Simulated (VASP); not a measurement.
# CoO (R-3m) in VASP: a series of runs, part 2 of 2

VASP 6.6.1.

**3. Single point, PBE+U**

This run uses another cell than the first one, of 10.54 Å³/atom.

INCAR

```
  ALGO = Normal
  EDIFF = 1E-6
  ENCUT = 520
  GGA = PE
  ISIF = 2
  ISMEAR = 0
  LASPH = T
  LCHARG = F
  LDAU = T
  LDAUJ = 0 0
  LDAUL = 2 -1
  LDAUPRINT = 1
  LDAUTYPE = 2
  LDAUU = 3.32 0
  LMAXMIX = 4
  LREAL = F
  LWAVE = F
  NBANDS = 14
  NELM = 150
  PREC = Accurate
  SIGMA = 0.02
```

KPOINTS

```
k-points
0
Gamma
  12 12 12
```

POSCAR

```
CoO
1.0
    1.5540662752      0.8972405823      2.5186880284
   -1.5540662752      0.8972405823      2.5186880284
    0.0000000000     -1.7944811647      2.5186880284
Co O
1 1
Direct
    0.0000000000      0.0000000000      0.0000000000
    0.5000000000      0.5000000000      0.5000000000
```

Potentials or basis: VASP PAW PBE potentials, release 64 (Co, O).

Run with:

```
$ cat potpaw_PBE.64/Co/POTCAR potpaw_PBE.64/O/POTCAR > POTCAR
$ mpirun -np 1 vasp_std > vasp.out
```

OUTCAR:

```text
EDIFF = 1E-6
   ENCUT = 520
   GGA = PE
   ISIF = 2
   ISMEAR = 0
   LASPH = T
   LREAL = F
   NELM = 150
   PREC = Accurate

 ion  position               nearest neighbor table
   1  0.000  0.000  0.000-   2 2.19   2 2.19   2 2.19   2 2.19   2 2.19   2 2.19
   2  0.500  0.500  0.500-   1 2.19   1 2.19   1 2.19   1 2.19   1 2.19   1 2.19

  LATTYP: Found a trigonal (rhomboedric) cell.
 ALAT       =     3.0925639904
 COS(alpha) =     0.4949531367

  Lattice vectors:

 A1 = (   1.5540662752,   0.8972405823,   2.5186880284)
 A2 = (  -1.5540662752,   0.8972405823,   2.5186880284)
 A3 = (   0.0000000000,  -1.7944811647,   2.5186880284)

Analysis of symmetry for initial positions (statically):
=====================================================================
 Subroutine PRICEL returns:
 Original cell was already a primitive cell.

 Routine SETGRP: Setting up the symmetry group for a
 trigonal (rhombohedral) supercell.

 Subroutine GETGRP returns: Found 12 space group operations
 (whereof 12 operations were pure point group operations)
 out of a pool of 12 trial point group operations.

The static configuration has the point symmetry D_3d.

Analysis of symmetry for dynamics (positions and initial velocities):
=====================================================================
 Subroutine PRICEL returns:
 Original cell was already a primitive cell.

 Routine SETGRP: Setting up the symmetry group for a
 trigonal (rhombohedral) supercell.

 Subroutine GETGRP returns: Found 12 space group operations
 (whereof 12 operations were pure point group operations)
 out of a pool of 12 trial point group operations.

The dynamic configuration has the point symmetry D_3d.
[... 168 lines left out ...]
  o =  0.9572  v =  0.0000  0.0000  0.0000  0.0000  0.0000  0.0000  0.0000 -1.0000  0.0000  0.0000      0.0000  0.0000  0.0000  0.0000  0.0000  0.0000  0.0000  0.0000  0.0000  0.0000
  o =  0.9574  v = -0.8152  0.0000  0.0000 -0.5792 -0.0000  0.0000  0.0000  0.0000  0.0000  0.0000      0.0000  0.0000  0.0000  0.0000  0.0000  0.0000  0.0000  0.0000  0.0000  0.0000
  o =  0.9574  v =  0.0000  0.0000  0.0000  0.0000  0.0000 -0.8152  0.0000  0.0000 -0.5792 -0.0000      0.0000  0.0000  0.0000  0.0000  0.0000  0.0000  0.0000  0.0000  0.0000  0.0000
  o =  0.9574  v =  0.0000  0.0000  0.0000  0.0000  0.0000  0.0000  0.5792  0.0000  0.0000  0.8152      0.0000  0.0000  0.0000  0.0000  0.0000  0.0000  0.0000  0.0000  0.0000  0.0000
  o =  0.9574  v =  0.0000  0.5792  0.0000  0.0000  0.8152  0.0000  0.0000  0.0000  0.0000  0.0000      0.0000  0.0000  0.0000  0.0000  0.0000  0.0000  0.0000  0.0000  0.0000  0.0000

 number of electron      14.9999989 magnetization

 Free energy of the ion-electron system (eV)
  ---------------------------------------------------
  ext. energy  EPLUGINS =         0.00000000
  ---------------------------------------------------
  free energy    TOTEN  =       -10.19427063 eV

  energy without entropy =      -10.19355472  energy(sigma->0) =      -10.19391268

 E-fermi :   6.7295     XC(G=0): -11.8910

 val. band max:        6.7290886476   @ k =   0.2500   0.2500   0.1667
 cond. band min:       6.7297906378   @ k =  -0.3333  -0.4167   0.2500
 fundamental gap:      0.0007019903
 Fermi energy:         6.7295250372

 k-point     1 :       0.0000    0.0000    0.0000
  band No.  band energies     occupation
      1     -12.9378      2.00000
      2       3.6776      2.00000
      3       3.6776      2.00000
      4       3.7218      2.00000
      5       3.9159      2.00000
      6       3.9159      2.00000
      7       3.9442      2.00000
      8       5.9963      2.00000
      9       5.9963      2.00000
     10       7.5498      0.00000
     11      23.3945      0.00000
     12      23.7351      0.00000
     13      23.7351      0.00000
     14      23.9283      0.00000
[... 377 lines left out ...]
      1     -11.9301      2.00000
      2      -0.3132      2.00000
      3       1.5920      2.00000
      4       1.9767      2.00000
      5       4.6605      2.00000
      6       4.6813      2.00000
      7       5.0017      2.00000
      8       7.4024      0.00000
      9       8.0298      0.00000
     10      13.1051      0.00000
     11      15.2131      0.00000
     12      18.1048      0.00000
     13      20.5056      0.00000
     14      26.8370      0.00000

 [... further k-points ...]
[... 5 lines left out ...]
  --------------------------------------------------------------------------------------
  -------------------------------------------------------------------------------------
  Total       -3.7431278     -3.7431278     -3.5935098      0.0000000      0.0000000      0.0000000
  in kB     -284.6041112   -284.6041112   -273.2280848      0.0000000      0.0000000      0.0000000
  external PRESSURE =    -280.8121024 kB  Pullay stress =       0.0000000 kB

 VOLUME and BASIS-vectors are now :
 -----------------------------------------------------------------------------
  energy-cutoff  :      520.00
  volume of cell :       21.07
      direct lattice vectors                 reciprocal lattice vectors
     1.554066275  0.897240582  2.518688028     0.321736600  0.185754713  0.132344034
    -1.554066275  0.897240582  2.518688028    -0.321736600  0.185754713  0.132344034
     0.000000000 -1.794481165  2.518688028     0.000000000 -0.371509426  0.132344034

 POSITION                                       TOTAL-FORCE (eV/Angst)
 -----------------------------------------------------------------------------------
      0.00000      0.00000      0.00000         0.000000      0.000000     -0.000000
      0.00000     -0.00000      3.77803         0.000000     -0.000000      0.000000
 -----------------------------------------------------------------------------------
    total drift:                               -0.000000      0.000000     -0.000000

  FREE ENERGIE OF THE ION-ELECTRON SYSTEM (eV)
  ---------------------------------------------------
  free  energy   TOTEN  =       -10.1942706342 eV

  energy  without entropy=      -10.1935547240  energy(sigma->0) =      -10.19391268
```

OSZICAR:

```text
N       E                     dE             d eps       ncg     rms          rms(c)
DAV:   1     0.818475276420E+02    0.81848E+02   -0.69716E+03  5394   0.120E+03
DAV:   2    -0.575327511002E+01   -0.87601E+02   -0.76983E+02  5808   0.250E+02
DAV:   3    -0.108604822987E+02   -0.51072E+01   -0.49226E+01  5952   0.676E+01
DAV:   4    -0.109213617794E+02   -0.60879E-01   -0.60804E-01  6066   0.730E+00
DAV:   5    -0.109230284185E+02   -0.16666E-02   -0.16665E-02  6148   0.126E+00    0.112E+01
DAV:   6    -0.117999526408E+02   -0.87692E+00   -0.18303E+01  5448   0.642E+01    0.161E+01
DAV:   7    -0.988459038153E+01    0.19154E+01   -0.14500E+01  5474   0.648E+01    0.460E+00
DAV:   8    -0.100927346853E+02   -0.20814E+00   -0.44775E-01  5792   0.111E+01    0.209E+00
DAV:   9    -0.101963264509E+02   -0.10359E+00   -0.14621E-01  6934   0.754E+00    0.580E-01
DAV:  10    -0.101935759235E+02    0.27505E-02   -0.25271E-02  6668   0.271E+00    0.161E-01
DAV:  11    -0.101943755846E+02   -0.79966E-03   -0.22697E-03  5808   0.437E-01    0.107E-01
DAV:  12    -0.101942940403E+02    0.81544E-04   -0.16231E-04  8030   0.181E-01    0.489E-02
DAV:  13    -0.101942703722E+02    0.23668E-04   -0.12640E-04  6774   0.229E-01    0.118E-02
DAV:  14    -0.101942719545E+02   -0.15823E-05   -0.14651E-05  6376   0.395E-02    0.105E-02
DAV:  15    -0.101942707821E+02    0.11724E-05   -0.11663E-06  3158   0.152E-02    0.350E-03
DAV:  16    -0.101942706342E+02    0.14794E-06   -0.12983E-06  4172   0.993E-03
   1 F= -.10194271E+02 E0= -.10193913E+02  d E =-.715910E-03
```

Run time: 1.7 min. Hardware: 1 thread of Intel Xeon 8259CL, shared host; peak memory 0.18 GiB.

Results:

| Property | Result |
| --- | --- |
| Free energy | -10.1943 eV |
| Pressure | -28.1 GPa |
| Band gap on the k mesh | zero (an odd number of electrons rules out a gap without spin polarisation) |

Stress tensor (GPa, compression positive):
```
-28.46   0.00   0.00
  0.00 -28.46   0.00
  0.00   0.00 -27.32
```

Eigenvalues of the final occupation matrices:
```csv
site,spin,trace,eigenvalues
site 1 d,1,3.65,0.39 0.39 0.96 0.96 0.96
site 1 d,2,3.65,0.39 0.39 0.96 0.96 0.96
```

Caveat: the cell stands under tension; an odd number of electrons without spin polarisation forces a metal; a magnetic or distorted state may lie lower; the run has no spin polarisation; U without spin polarisation on a metal has little footing. Spin polarisation is off, so any magnetic state and its effect on volume and gap are missing.

**4. Single point, PBE+U**

This run uses another cell than the first one, of 11.30 Å³/atom.

INCAR

```
SYSTEM = CoO
PREC = Accurate
ENCUT = 520
EDIFF = 1E-6
ISMEAR = 0
SIGMA = 0.02
LREAL = .False.
LASPH = .True.
NELM = 150
ALGO = Normal
ISIF = 2
LWAVE = .False.
LCHARG = .False.
LMAXMIX = 4
LDAU = .True.
LDAUTYPE = 2
LDAUL = 2 -1
LDAUU = 3.32 0
LDAUJ = 0 0
LDAUPRINT = 1
GGA = PE
NBANDS = 14
```

KPOINTS

```
Automatic mesh
0
Gamma
  12 12 12
  0 0 0
```

POSCAR

```
CoO
1.0
    1.5908624948      0.9184848896      2.5783239650
   -1.5908624948      0.9184848896      2.5783239650
    0.0000000000     -1.8369697793      2.5783239650
Co O
1 1
Direct
    0.0000000000      0.0000000000      0.0000000000
    0.5000000000      0.5000000000      0.5000000000
```

Potentials or basis: VASP PAW PBE potentials, release 64 (Co, O).

Run with:

```
$ cat potpaw_PBE.64/Co/POTCAR potpaw_PBE.64/O/POTCAR > POTCAR
$ mpirun -np 1 vasp_std > vasp.out
```

OUTCAR:

```text
SYSTEM = CoO
   PREC = Accurate
   ENCUT = 520
   EDIFF = 1E-6
   ISMEAR = 0
   LREAL = .False.
   LASPH = .True.
   NELM = 150
   ISIF = 2
   GGA = PE

 ion  position               nearest neighbor table
   1  0.000  0.000  0.000-   2 2.24   2 2.24   2 2.24   2 2.24   2 2.24   2 2.24
   2  0.500  0.500  0.500-   1 2.24   1 2.24   1 2.24   1 2.24   1 2.24   1 2.24

  LATTYP: Found a trigonal (rhomboedric) cell.
 ALAT       =     3.1657878069
 COS(alpha) =     0.4949531368

  Lattice vectors:

 A1 = (   1.5908624948,   0.9184848896,   2.5783239650)
 A2 = (  -1.5908624948,   0.9184848896,   2.5783239650)
[... 623 lines left out ...]
     11      13.7870      0.00000
     12      16.8425      0.00000
     13      19.1146      0.00000
     14      25.1970      0.00000

 [... further k-points ...]
[... 5 lines left out ...]
  --------------------------------------------------------------------------------------
  -------------------------------------------------------------------------------------
  Total       -4.5748727     -4.5748727     -4.4216379      0.0000000      0.0000000      0.0000000
  in kB     -324.2621049   -324.2621049   -313.4009917      0.0000000      0.0000000      0.0000000
  external PRESSURE =    -320.6417338 kB  Pullay stress =       0.0000000 kB

 VOLUME and BASIS-vectors are now :
 -----------------------------------------------------------------------------
  energy-cutoff  :      520.00
  volume of cell :       22.60
      direct lattice vectors                 reciprocal lattice vectors
     1.590862495  0.918484890  2.578323965     0.314294920  0.181458256  0.129282952
    -1.590862495  0.918484890  2.578323965    -0.314294920  0.181458256  0.129282952
     0.000000000 -1.836969779  2.578323965     0.000000000 -0.362916513  0.129282952

 POSITION                                       TOTAL-FORCE (eV/Angst)
 -----------------------------------------------------------------------------------
      0.00000      0.00000      0.00000        -0.000000     -0.000000      0.000000
      0.00000     -0.00000      3.86749         0.000000      0.000000     -0.000000
 -----------------------------------------------------------------------------------
    total drift:                               -0.000000      0.000000     -0.000000

  FREE ENERGIE OF THE ION-ELECTRON SYSTEM (eV)
  ---------------------------------------------------
  free  energy   TOTEN  =        -9.9054370669 eV

  energy  without entropy=       -9.9047774871  energy(sigma->0) =       -9.90510728
```

OSZICAR:

```text
N       E                     dE             d eps       ncg     rms          rms(c)
DAV:   1     0.811298566077E+02    0.81130E+02   -0.69418E+03  5380   0.118E+03
DAV:   2    -0.557240429778E+01   -0.86702E+02   -0.76209E+02  5928   0.246E+02
DAV:   3    -0.106515746444E+02   -0.50792E+01   -0.49124E+01  5892   0.668E+01
DAV:   4    -0.107132103720E+02   -0.61636E-01   -0.61559E-01  6190   0.731E+00
DAV:   5    -0.107148731557E+02   -0.16628E-02   -0.16626E-02  6188   0.123E+00    0.109E+01
DAV:   6    -0.122425631290E+02   -0.15277E+01   -0.22882E+01  5484   0.661E+01    0.191E+01
DAV:   7    -0.958947247926E+01    0.26531E+01   -0.21404E+01  5568   0.714E+01    0.467E+00
DAV:   8    -0.977353518014E+01   -0.18406E+00   -0.52695E-01  6264   0.104E+01    0.261E+00
DAV:   9    -0.990988726147E+01   -0.13635E+00   -0.27134E-01  6106   0.109E+01    0.808E-01
DAV:  10    -0.990446103347E+01    0.54262E-02   -0.43749E-02  6588   0.340E+00    0.259E-01
DAV:  11    -0.990540203204E+01   -0.94100E-03   -0.42750E-03  5916   0.625E-01    0.774E-02
DAV:  12    -0.990551045911E+01   -0.10843E-03   -0.27196E-04  6094   0.339E-01    0.825E-02
DAV:  13    -0.990543362058E+01    0.76839E-04   -0.18342E-04  6264   0.310E-01    0.175E-02
DAV:  14    -0.990543727429E+01   -0.36537E-05   -0.37444E-05  6664   0.103E-01    0.909E-03
DAV:  15    -0.990543706688E+01    0.20741E-06   -0.37848E-06  5488   0.186E-02
   1 F= -.99054371E+01 E0= -.99051073E+01  d E =-.659580E-03
```

stdout:

```text
POSCAR found type information on POSCAR CoO
 POSCAR found :  2 types and       2 ions
 scaLAPACK will be used
 LDA part: xc-table for (Slater+PW92), standard interpolation
 POSCAR, INCAR and KPOINTS ok, starting setup
 FFT: planning ... GRIDC
 FFT: planning ... GRID_SOFT
 FFT: planning ... GRID
 WAVECAR not read
 entering main loop
```

Wall time 97 s (1 thread of Intel Xeon 8259CL, shared host); peak memory 0.19 GiB.

Results:

| Property | Result |
| --- | --- |
| Free energy | -9.9054 eV |
| Pressure | -32.1 GPa |
| Band gap on the k mesh | zero (an odd number of electrons rules out a gap without spin polarisation) |

Stress tensor (GPa, compression positive):
```
-32.43   0.00   0.00
  0.00 -32.43   0.00
  0.00   0.00 -31.34
```

Levels at points of the mesh, in eV from the Fermi level:
```csv
k point,band 5,band 6,band 7,band 8,band 9,band 10
"(0.00, 0.00, 0.00)",-2.68,-2.68,-2.66,-0.62,-0.62,0.56
"(0.50, 0.00, 0.00)",-1.97,-1.95,-1.66,1.32,1.33,4.97
"(0.50, 0.50, 0.00)",-3.33,-1.89,-1.88,-0.31,-0.11,5.46
"(0.50, 0.50, 0.50)",-1.96,-1.96,-1.64,1.33,1.33,4.92
```

Eigenvalues of the final occupation matrices:
```tsv
site	spin	trace	eigenvalues
site 1 d	1	3.64	0.38 0.38 0.96 0.96 0.96
site 1 d	2	3.64	0.38 0.38 0.96 0.96 0.96
```

Caveat: the cell stands under tension; an odd number of electrons without spin polarisation forces a metal; a magnetic or distorted state may lie lower; the run has no spin polarisation; U without spin polarisation on a metal has little footing. Spin polarisation is off, so any magnetic state and its effect on volume and gap are missing.

**5. Summary**

```csv
cell,gap on the mesh (eV),pressure (GPa)
"a = 3.035 Å, angles 60.3°, 2 atoms",none,-23.3
"a = 3.093 Å, angles 60.3°, 2 atoms",none,-28.1
"a = 3.166 Å, angles 60.3°, 2 atoms",none,-32.1
```

Alike in all rows: task single point; level PBE+U; potentials or basis VASP PAW PBE potentials, release 64 (Co, O); no spin polarisation; Co d U = 3.32 eV; k mesh 12 × 12 × 12; cutoff (eV) 520; smearing gaussian 0.02 eV.

Caveats: the cell stands under tension; an odd number of electrons without spin polarisation forces a metal; a magnetic or distorted state may lie lower; the run has no spin polarisation; U without spin polarisation on a metal has little footing.

Absolute energies hang on the potentials; compare differences alone.
